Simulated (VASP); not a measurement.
Runs of VASP 6.6.1 on Ge. The structure is that of space group I4_1/amd (No. 141), or close to it. The cells are those of the table. 

| task | level | potentials or basis | cell | k mesh | cutoff (eV) | grid for exact exchange (PRECFOCK) | share of exact exchange | screening parameter | gap on the mesh (eV) | pressure (GPa) | relaxed volume (Å³/atom) |
| --- | --- | --- | --- | --- | --- | --- | --- | --- | --- | --- | --- |
| single point | B3LYP | VASP PAW PBE potentials, release 64 (Ge_d) | a = 4.000 Å, angles 97.4, 97.4, 137.9°, 2 atoms | 6 × 6 × 6 | 520 | Normal | 0.2 | - | none | 0.0 | - |
| relaxation of cell and atoms | PBEsol+D4 | VASP PAW PBE potentials, release 64 (Ge_d) | relaxed from a = 3.900 Å, angles 97.4, 97.4, 138.0°, 2 atoms | 11 × 11 × 11 | 600 | - | - | - | none | 0.0 | 17.97 |
| single point | LDA | VASP PAW LDA potentials, release 64 (Ge_d) | a = 3.951 Å, angles 97.4, 97.4, 138.0°, 2 atoms | 11 × 11 × 11 | 520 | - | - | - | none | (a) | - |
| single point | r2SCAN | VASP PAW PBE potentials, release 64 (Ge_d) | a = 3.874 Å, angles 97.4, 97.4, 138.0°, 2 atoms | 11 × 11 × 11 | 520 | - | - | - | none | 2.1 | - |
| single point | PBEsol-based global hybrid with 25 % exact exchange | VASP PAW PBE potentials, release 64 (Ge_d) | a = 3.861 Å, angles 97.2, 97.2, 138.4°, 2 atoms | 6 × 6 × 6 | 520 | Normal | 0.25 | - | none | 0.4 | - |
| single point | PBEsol-based screened hybrid with 25 % exact exchange | VASP PAW PBE potentials, release 64 (Ge_d) | a = 3.869 Å, angles 97.2, 97.2, 138.4°, 2 atoms | 6 × 6 × 6 | 520 | Normal | 0.25 | 0.207 1/Å | none | 0.2 | - |
| single point | LDA | VASP PAW LDA potentials, release 64 (Ge_d) | a = 3.820 Å, angles 97.4, 97.4, 138.0°, 2 atoms | 11 × 11 × 11 | 520 | - | - | - | none | 2.7 | - |
| single point | r2SCAN | VASP PAW PBE potentials, release 64 (Ge_d) | a = 3.951 Å, angles 97.4, 97.4, 138.0°, 2 atoms | 11 × 11 × 11 | 520 | - | - | - | none | (c) | - |
| relaxation of cell and atoms | PBE+D3(BJ) | VASP PAW PBE potentials, release 64 (Ge_d) | relaxed from a = 3.900 Å, angles 97.4, 97.4, 138.0°, 2 atoms | 11 × 11 × 11 | 600 | - | - | - | none | 0.0 | 18.57 |
| single point | r2SCAN | VASP PAW PBE potentials, release 64 (Ge_d) | a = 3.900 Å, angles 97.4, 97.4, 138.0°, 2 atoms | 11 × 11 × 11 | 520 | - | - | - | none | (b) | - |
| single point | LDA | VASP PAW LDA potentials, release 64 (Ge_d) | a = 3.847 Å, angles 97.4, 97.4, 138.0°, 2 atoms | 11 × 11 × 11 | 520 | - | - | - | none | 0.8 | - |
| single point | PBE0 | VASP PAW PBE potentials, release 64 (Ge_d) | a = 3.899 Å, angles 97.3, 97.3, 138.2°, 2 atoms | 6 × 6 × 6 | 520 | Normal | 0.25 | - | none | 0.0 | - |

Alike in all rows: no spin polarisation; smearing fermi-dirac 0.05 eV.

**Question.** Fill in the values left out.

**Answer.** (a) -5.1; (b) 0.5; (c) -2.3.

Caveats: some runs use coarse meshes; the PAW data sets were made with another functional, which shifts forces and pressure a little (at least some runs); the cell stands under tension (at least some runs).

A k mesh can miss the band edges, and the runs leave out spin-orbit coupling on Ge.

A gap of «none» marks levels without a gap at the run's occupations.

Timing: 12 timed runs behind this (inputs of 2 atoms) needed 39 s to 2 h of wall time each (median 4.1 min), on 1 to 4 MPI ranks of various AMD EPYC and Intel Xeon processors. Of these: LDA single point (3 runs), 39 to 49 s each on one MPI rank; PBEsol+D4 cell relaxation, 81 s on one MPI rank; PBE+D3(BJ) cell relaxation, 1.7 min on one MPI rank; r2SCAN single point (3 runs), 3.6 to 4.6 min each on one MPI rank; B3LYP single point, 92 min on 4 MPI ranks; PBE0 single point, 2 h on 4 MPI ranks. Launch command of the longest: `mpirun -np 4 vasp_std > vasp.out`. The times give a sense of scale, and aren't a controlled comparison. The hosts were shared with other jobs, which can slow a run.
